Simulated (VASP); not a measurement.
# Al3GaN4 (Pm-3m) in VASP: single point with PBE

Aim: the single point of Al3GaN4 with PBE.

Program: VASP 6.6.1. These are calculated values, not measurements. Logs are shortened: lines on timing, memory, paths and dates and some standing lists are left out, and cuts for length are marked.

## (1) The cell of the first run

The structure is cubic, space group Pm-3m (No. 221). The conventional cell has a = 4.741 Å, b = 4.741 Å, c = 4.741 Å, α = 90.00°, β = 90.00°, γ = 90.00°. Al (site symmetry 4/mmm) has 6 N at 2.37 Å within 3.1 Å. Ga (site symmetry m-3m) has 6 N at 2.37 Å within 3.1 Å. N (site symmetry 4/mmm) has 4 Al at 2.37 Å and 2 Ga at 2.37 Å within 3.1 Å. Within 3.1 Å of N (site symmetry m-3m) lie 6 Al at 2.37 Å.

## (2) Single point, PBE

INCAR

```
ALGO = Normal
EDIFF = 1E-6
ENCUT = 520
GGA = PE
ISIF = 2
ISMEAR = 0
LASPH = True
LCHARG = True
LELF = True
LREAL = False
LVHAR = True
LWAVE = False
NBANDS = 31
NELM = 60
PREC = Accurate
SIGMA = 0.1
```

KPOINTS

```
k-points
0
Gamma
  4 4 4
```

POSCAR

```
Al3GaN4
1.0
    4.7407643700      0.0000000000      0.0000000000
    0.0000000000      4.7407643700      0.0000000000
    0.0000000000      0.0000000000      4.7407643700
Al Ga N
3 1 4
Direct
    0.0000000000      0.5000000000      0.5000000000
    0.5000000000      0.5000000000      0.0000000000
    0.5000000000      0.0000000000      0.5000000000
    0.0000000000      0.0000000000      0.0000000000
    0.5000000000      0.0000000000      0.0000000000
    0.0000000000      0.0000000000      0.5000000000
    0.5000000000      0.5000000000      0.5000000000
    0.0000000000      0.5000000000      0.0000000000
```

Potentials or basis: VASP PAW PBE potentials, release 64 (Al, Ga_d, N).

Run with:

```console
> cat potpaw_PBE.64/Al/POTCAR potpaw_PBE.64/Ga_d/POTCAR potpaw_PBE.64/N/POTCAR > POTCAR
> mpirun -np 1 vasp_std > vasp.out
```

OUTCAR:

```text
EDIFF = 1E-6
   ENCUT = 520
   GGA = PE
   ISIF = 2
   ISMEAR = 0
   LASPH = True
   LREAL = False
   NELM = 60
   PREC = Accurate

 ion  position               nearest neighbor table
   1  0.000  0.500  0.500-   6 2.37   7 2.37   8 2.37   8 2.37   6 2.37   7 2.37   3 3.35   3 3.35
                             2 3.35   2 3.35   3 3.35   2 3.35   2 3.35   3 3.35
   2  0.500  0.500  0.000-   5 2.37   7 2.37   8 2.37   7 2.37   5 2.37   8 2.37   3 3.35   3 3.35
                             3 3.35   1 3.35   3 3.35   1 3.35   1 3.35   1 3.35
   3  0.500  0.000  0.500-   5 2.37   6 2.37   7 2.37   5 2.37   7 2.37   6 2.37   2 3.35   1 3.35
                             2 3.35   1 3.35   2 3.35   1 3.35   2 3.35   1 3.35
   4  0.000  0.000  0.000-
   5  0.500  0.000  0.000-   2 2.37   3 2.37   3 2.37   2 2.37
   6  0.000  0.000  0.500-   1 2.37   3 2.37   1 2.37   3 2.37
   7  0.500  0.500  0.500-   1 2.37   2 2.37   3 2.37   2 2.37   3 2.37   1 2.37
   8  0.000  0.500  0.000-   1 2.37   2 2.37   1 2.37   2 2.37

  LATTYP: Found a simple cubic cell.
 ALAT       =     4.7407643700

  Lattice vectors:

 A1 = (   4.7407643700,   0.0000000000,   0.0000000000)
 A2 = (   0.0000000000,   4.7407643700,   0.0000000000)
 A3 = (   0.0000000000,   0.0000000000,   4.7407643700)

Analysis of symmetry for initial positions (statically):
=====================================================================
 Subroutine PRICEL returns:
 Original cell was already a primitive cell.

 Routine SETGRP: Setting up the symmetry group for a
 simple cubic supercell.

 Subroutine GETGRP returns: Found 48 space group operations
 (whereof 48 operations were pure point group operations)
 out of a pool of 48 trial point group operations.

The static configuration has the point symmetry O_h .

Analysis of symmetry for dynamics (positions and initial velocities):
=====================================================================
 Subroutine PRICEL returns:
 Original cell was already a primitive cell.

 Routine SETGRP: Setting up the symmetry group for a
 simple cubic supercell.

 Subroutine GETGRP returns: Found 48 space group operations
 (whereof 48 operations were pure point group operations)
 out of a pool of 48 trial point group operations.

The dynamic configuration has the point symmetry O_h .

 Subroutine INISYM returns: Found 48 space group operations
 (whereof 48 operations are pure point group operations),
 and found     1 'primitive' translations

----------------------------------------------------------------------------------------

                                     Primitive cell

  volume of cell :     106.5480

  direct lattice vectors                    reciprocal lattice vectors
     4.740764370  0.000000000  0.000000000     0.210936449  0.000000000  0.000000000
     0.000000000  4.740764370  0.000000000     0.000000000  0.210936449  0.000000000
     0.000000000  0.000000000  4.740764370     0.000000000  0.000000000  0.210936449

  length of vectors
     4.740764370  4.740764370  4.740764370     0.210936449  0.210936449  0.210936449

  position of ions in fractional coordinates (direct lattice)
     0.000000000  0.500000000  0.500000000
     0.500000000  0.500000000  0.000000000
     0.500000000  0.000000000  0.500000000
     0.000000000  0.000000000  0.000000000
     0.500000000  0.000000000  0.000000000
     0.000000000  0.000000000  0.500000000
     0.500000000  0.500000000  0.500000000
     0.000000000  0.500000000  0.000000000

  ion indices of the primitive-cell ions
   primitive index   ion index
                 1           1
                 2           2
                 3           3
                 4           4
                 5           5
                 6           6
                 7           7
                 8           8

----------------------------------------------------------------------------------------

 KPOINTS: k-points

Automatic generation of k-mesh.
 Grid dimensions read from file:
 generate k-points for:    4    4    4

 Generating k-lattice:

  Cartesian coordinates                     Fractional coordinates (reciprocal lattice)
     0.052734112  0.000000000  0.000000000     0.250000000  0.000000000  0.000000000
     0.000000000  0.052734112  0.000000000     0.000000000  0.250000000  0.000000000
     0.000000000  0.000000000  0.052734112     0.000000000  0.000000000  0.250000000

  Length of vectors
     0.052734112  0.052734112  0.052734112

  Shift w.r.t. Gamma in fractional coordinates (k-lattice)
     0.000000000  0.000000000  0.000000000

 Subroutine IBZKPT returns following result:
 ===========================================

 Found     10 irreducible k-points:

 Following reciprocal coordinates:
            Coordinates               Weight
  0.000000  0.000000  0.000000      1.000000
  0.250000  0.000000  0.000000      6.000000
  0.500000  0.000000  0.000000      3.000000
  0.250000  0.250000  0.000000     12.000000
  0.500000  0.250000  0.000000     12.000000
  0.500000  0.500000  0.000000      3.000000
  0.250000  0.250000  0.250000      8.000000
  0.500000  0.250000  0.250000     12.000000
  0.500000  0.500000  0.250000      6.000000
  0.500000  0.500000  0.500000      1.000000
   k-points           NKPTS =     10   k-points in BZ     NKDIM =     10   number of bands    NBANDS=     31
   number of dos      NEDOS =    301   number of ions     NIONS =      8
   total plane-waves  NPLWV =  46656
   dimension x,y,z NGX =    36 NGY =   36 NGZ =   36
   dimension x,y,z NGXF=    72 NGYF=   72 NGZF=   72
   ions per type =               3   1   4
   NGX,Y,Z   is equivalent  to a cutoff of  12.62, 12.62, 12.62 a.u.
   NGXF,Y,Z  is equivalent  to a cutoff of  25.25, 25.25, 25.25 a.u.
 SYSTEM =  unknown system
   PREC   = accura    normal or accurate (medium, high low for compatibility)
   ISTART =      0    job   : 0-new  1-cont  2-samecut
   ICHARG =      2    charge: 1-file 2-atom 10-const
   ISPIN  =      1    spin polarized calculation?
   LNONCOLLINEAR =      F non collinear calculations
   LSORBIT =      F    spin-orbit coupling
   LASPH  =      T    aspherical Exc in radial PAW
   ENCUT  =  520.0 eV  38.22 Ry    6.18 a.u.   8.81  8.81  8.81*2*pi/ulx,y,z
   NELM   =     60;   NELMIN=  2; NELMDL= -5     # of ELM steps
   EDIFF  = 0.1E-05   stopping-criterion for ELM
   LREAL  =      F    real-space projection
   EDIFFG = 0.1E-04   stopping-criterion for IOM
   NSW    =      0    number of steps for IOM
   IBRION =     -1    ionic relax: 0-MD 1-quasi-New 2-CG
   NFREE  =      0    steps in history (QN), initial steepest desc. (CG)
   ISIF   =      2    stress and relaxation
   ISYM   =      2    0-nonsym 1-usesym 2-fastsym
   POTIM  = 0.5000    time-step for ionic-motion
   TEBEG  =    0.0;   TEEND  =   0.0 temperature during run
   PSTRESS=    0.0 pullay stress
   NELECT =      42.0000    total number of electrons
   NUPDOWN=      -1.0000    fix difference up-down
   EMIN   =  10.00;   EMAX   =-10.00  energy-range for DOS
   EFERMI =   0.00;   METHOD = LEGACY
   ISMEAR =     0;   SIGMA  =   0.10  broadening in eV -4-tet -1-fermi 0-gaus
   EFERMI_NEDOS =   21; number of points for ismear=-14 and -15
   IALGO  =     38    algorithm
   IMIX   =      4    mixing-type and parameters
     AMIX     =   0.40;   BMIX     =  1.00
     AMIX_MAG =   1.60;   BMIX_MAG =  1.00
  volume/ion in A,a.u.               =      13.32        89.88
  Fermi-wavevector in a.u.,A,eV,Ry     =   1.200355  2.268341 19.603970  1.440851
  Thomas-Fermi vector in A             =   2.336193
   LORBIT       =      0    0 simple, 1 ext, 2 COOP (PROOUT), +10 PAW based schemes
   GGA     = PE    functional components
   LHFCALC =     F    Hartree Fock is set to
   AEXX    =    0.0000 exact exchange contribution
   IVDW    =     0    specifies the selected vdW correction
   LEPSILON=     F    determine dielectric tensor
   LRPA    =     F    only Hartree local field effects (RPA)
 non-spin polarized calculation
 Gauss-broadening in eV      SIGMA  =   0.10
  energy-cutoff  :      520.00
  volume of cell :      106.55
 maximum number of plane-waves:      2897
 NGX is ok and might be reduce to    36
   NGX = 17   NGY = 17   NGZ = 17

 number of electron      41.9999984 magnetization

 Free energy of the ion-electron system (eV)
  ---------------------------------------------------
  ext. energy  EPLUGINS =         0.00000000
  ---------------------------------------------------
  free energy    TOTEN  =       -47.87752597 eV

  energy without entropy =      -47.87286595  energy(sigma->0) =      -47.87519596

 E-fermi :   4.7726     XC(G=0): -10.4837

 val. band max:        4.6626257445   @ k =   0.5000   0.5000   0.5000
 cond. band min:       5.0842092891   @ k =   0.0000   0.0000   0.0000
 fundamental gap:      0.4215835446
 Fermi energy:         4.7725934706

 k-point     1 :       0.0000    0.0000    0.0000
  band No.  band energies     occupation
      1      -9.5447      2.00000
      2      -9.5447      2.00000
      3      -9.4574      2.00000
      4      -9.3090      2.00000
      5      -9.3090      2.00000
      6      -9.3090      2.00000
[... 23 lines left out ...]
     30      13.6889      0.00000
     31      13.6889      0.00000

 k-point     2 :       0.2500    0.0000    0.0000
  band No.  band energies     occupation
      1      -9.5419      2.00000
      2      -9.5099      2.00000
      3      -9.3112      2.00000
      4      -9.3112      2.00000
      5      -9.3089      2.00000
      6      -9.1922      2.00000
[... 23 lines left out ...]
     30      13.4662      0.00000
     31      13.4662      0.00000

 k-point     3 :       0.5000    0.0000    0.0000
  band No.  band energies     occupation
      1      -9.5391      2.00000
      2      -9.4790      2.00000
      3      -9.3135      2.00000
      4      -9.3135      2.00000
      5      -9.3088      2.00000
      6      -8.5073      2.00000
[... 227 lines left out ...]
     30      12.4878      0.00000
     31      12.5283      0.00000

 k-point    10 :       0.5000    0.5000    0.5000
  band No.  band energies     occupation
      1      -9.3499      2.00000
      2      -9.3499      2.00000
      3      -9.3194      2.00000
      4      -9.3194      2.00000
      5      -9.3194      2.00000
      6      -7.7841      2.00000
[... 23 lines left out ...]
     30      12.1322      0.00000
     31      12.1323      0.00000

------------------------ aborting loop because EDIFF is reached ----------------------------------------

  FORCE on cell =-STRESS in cart. coord.  units (eV):
  Direction    XX          YY          ZZ          XY          YZ          ZX
  --------------------------------------------------------------------------------------
  -------------------------------------------------------------------------------------
  Total      -27.0252221    -27.0252221    -27.0252221     -0.0000000     -0.0000000      0.0000000
  in kB     -406.3822630   -406.3822630   -406.3822630     -0.0000000     -0.0000000      0.0000000
  external PRESSURE =    -406.3822630 kB  Pullay stress =       0.0000000 kB

 VOLUME and BASIS-vectors are now :
 -----------------------------------------------------------------------------
  energy-cutoff  :      520.00
  volume of cell :      106.55
      direct lattice vectors                 reciprocal lattice vectors
     4.740764370  0.000000000  0.000000000     0.210936449  0.000000000  0.000000000
     0.000000000  4.740764370  0.000000000     0.000000000  0.210936449  0.000000000
     0.000000000  0.000000000  4.740764370     0.000000000  0.000000000  0.210936449

 POSITION                                       TOTAL-FORCE (eV/Angst)
 -----------------------------------------------------------------------------------
      0.00000      2.37038      2.37038         0.000000      0.000000      0.000000
      2.37038      2.37038      0.00000         0.000000      0.000000      0.000000
      2.37038      0.00000      2.37038         0.000000      0.000000      0.000000
      0.00000      0.00000      0.00000         0.000000      0.000000      0.000000
      2.37038      0.00000      0.00000         0.000000      0.000000      0.000000
      0.00000      0.00000      2.37038         0.000000      0.000000      0.000000
      2.37038      2.37038      2.37038         0.000000      0.000000      0.000000
      0.00000      2.37038      0.00000         0.000000      0.000000      0.000000
 -----------------------------------------------------------------------------------
    total drift:                                0.000000     -0.000000     -0.000000

  FREE ENERGIE OF THE ION-ELECTRON SYSTEM (eV)
  ---------------------------------------------------
  free  energy   TOTEN  =       -47.8775259698 eV

  energy  without entropy=      -47.8728659548  energy(sigma->0) =      -47.87519596
```

Wall time 43 s (1 thread of Intel Xeon Platinum 8375C at 2.90GHz (Ice Lake), shared host); peak memory 0.21 GiB.

Results:

```
Free energy            : -47.8775 eV
Pressure               : -40.6 GPa
Band gap on the k mesh : zero (band 21 reaches 4.66 eV, above the bottom of band 22 at 4.61 eV)
```

Levels at points of the mesh, in eV from the Fermi level:
```
           k point  band 18  band 19  band 20  band 21  band 22  band 23  band 24  band 25
(0.00, 0.00, 0.00)    -1.88    -1.10    -0.16    -0.16    -0.16     0.31     0.76     0.76
(0.50, 0.00, 0.00)    -1.13    -1.13    -1.09    -1.09     2.56     3.14     3.57     3.82
(0.50, 0.50, 0.00)    -0.64    -0.64    -0.64    -0.16     4.13     5.08     5.08     5.13
(0.50, 0.50, 0.50)    -0.55    -0.55    -0.11    -0.11     3.42     3.42     3.42     3.44
```
